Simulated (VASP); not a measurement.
A run of VASP 6.6.1 is set up as follows.

INCAR

```
PREC = Accurate
ENCUT = 520
EDIFF = 1E-8
ISMEAR = -1
SIGMA = 0.05
LREAL = F
LASPH = T
NELM = 80
ALGO = Normal
ISIF = 2
LWAVE = F
LCHARG = F
GGA = PE
LEFG = T
NBANDS = 13
```

KPOINTS

```
Automatic mesh
0
Gamma
  18 18 18
```

File POSCAR:

```
Mo
1.0
    0.0000000000      1.9605466019      1.9605466019
    1.9605466019      0.0000000000      1.9605466019
    1.9605466019      1.9605466019      0.0000000000
Mo
1
Direct
    0.0000000000      0.0000000000      0.0000000000
```

Potentials or basis: VASP PAW PBE potentials, release 64 (Mo_sv).

Command:

```bash
$ cat potpaw_PBE.64/Mo_sv/POTCAR > POTCAR
$ mpirun -np 1 vasp_std > vasp.out
```

(1) Predict the band gap on the k mesh.

(2) Estimate the pressure.

Results:

(1) zero (band 7 reaches 17.09 eV, above the bottom of band 8 at 11.95 eV).

(2) 17.3 GPa.

Caveat: without QUAD_EFG the Cq values of the log hold for a quadrupole moment of 1 mb, not for the nuclei.

Time and hardware: the VASP run behind this needed 2.2 min of wall time on one MPI rank of AMD EPYC 7R13. The host was shared with other jobs, which can slow a run.
